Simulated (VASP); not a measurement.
Write the native input for VASP 6.6.1 that does the following.

| Quantity | Value |
| --- | --- |
| Task | single point |
| Functional | LDA |
| Potentials or basis | VASP PAW LDA potentials, release 64 (Hf_pv, N) |
| Cutoff | 600 eV |
| k mesh | 22 × 22 × 22 |
| Occupations | gaussian, width 0.15 eV |
| Spin | no spin polarisation |
| Dipole correction | no |
| Further INCAR settings | ALGO = Normal; EDIFF = 1e-06; NBANDS = 14 |

The structure of HfN lies in POSCAR:

```
HfN
1.0
    0.0000000000      2.2339756793      2.2339756793
    2.2339756793      0.0000000000      2.2339756793
    2.2339756793      2.2339756793      0.0000000000
Hf N
1 1
Direct
    0.0000000000      0.0021077006      0.0000000000
    0.5000000000      0.4731420532      0.5000000000
```

The input as run:

INCAR

```
ALGO = Normal
EDIFF = 1E-6
ENCUT = 600
GGA = CA
GGA_COMPAT = False
ISIF = 2
ISMEAR = 0
LASPH = True
LCHARG = False
LREAL = False
LWAVE = False
NBANDS = 14
NELM = 120
PREC = Accurate
SIGMA = 0.15
```

KPOINTS

```
k-points
0
Gamma
  22 22 22
```

Potentials or basis: VASP PAW LDA potentials, release 64 (Hf_pv, N).

Launch:

```sh
$ cat potpaw_LDA.64/Hf_pv/POTCAR potpaw_LDA.64/N/POTCAR > POTCAR
$ mpirun -np 1 vasp_std > vasp.out
```

Results of the run:

```
Pressure               : 0.0 GPa
Largest force          : 1.166 eV/Å
Band gap on the k mesh : zero (an odd number of electrons rules out a gap without spin polarisation)
```

Caveat: spin-orbit coupling is left out, which moves the levels of the heavy elements; an odd number of electrons without spin polarisation forces a metal; a magnetic or distorted state may lie lower.

Wall time 16 min on 1 thread of Intel Xeon 8259CL, with other jobs on the host, peak memory 0.68 GiB.
